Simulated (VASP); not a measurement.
Set up this calculation in VASP 6.6.1, as the native input.

```
Task                   : single point
Functional             : PBE
Potentials or basis    : VASP PAW PBE potentials, release 64 (Mn_pv, Si)
Cutoff                 : 520 eV
k mesh                 : 8 × 8 × 8
Occupations            : gaussian, width 0.05 eV
Spin                   : no spin polarisation
Dipole correction      : no
Further INCAR settings : ALGO = Normal; EDIFF = 1e-07; NBANDS = 44
```

The structure of MnSi lies in POSCAR:

```
MnSi
1.0
    4.4973380700      0.0000000000      0.0000000000
    0.0000000000      4.4973380700      0.0000000000
    0.0000000000      0.0000000000      4.4973380700
Mn Si
4 4
Direct
    0.1371854634      0.1371854634      0.1371854634
    0.3628145366      0.8628145366      0.6371854634
    0.6371854634      0.3628145366      0.8628145366
    0.8628145366      0.6371854634      0.3628145366
    0.8456431430      0.8456431430      0.8456431430
    0.6543568570      0.1543568570      0.3456431430
    0.3456431430      0.6543568570      0.1543568570
    0.1543568570      0.3456431430      0.6543568570
```

These files were run (other wordings do the same):

INCAR

```
SYSTEM = MnSi
ALGO = Normal
EDIFF = 1E-7
ENCUT = 520
GGA = PE
ISIF = 2
ISMEAR = 0
LASPH = .True.
LCHARG = .True.
LELF = .True.
LREAL = .False.
LVHAR = .True.
LWAVE = .False.
NBANDS = 44
NELM = 80
PREC = Accurate
SIGMA = 0.05
```

KPOINTS

```
k-points
0
Gamma
  8 8 8
  0 0 0
```

Potentials or basis: VASP PAW PBE potentials, release 64 (Mn_pv, Si).

Run with:

```sh
$ cat potpaw_PBE.64/Mn_pv/POTCAR potpaw_PBE.64/Si/POTCAR > POTCAR
$ mpirun -np 1 vasp_std > vasp.out
```

It gave:

The pressure is 0.0 GPa and the largest force is 0.011 eV/Å. The band gap on the k mesh is zero (bands 34 and 35 overlap by 0.49 eV).

Caveat: the run has no spin polarisation.

It took 2.8 min on 1 thread of Intel(R) Xeon(R) Platinum 8259CL CPU @ 2.50GHz (Skylake/Cascade Lake), on a shared host, peak memory 0.28 GiB.
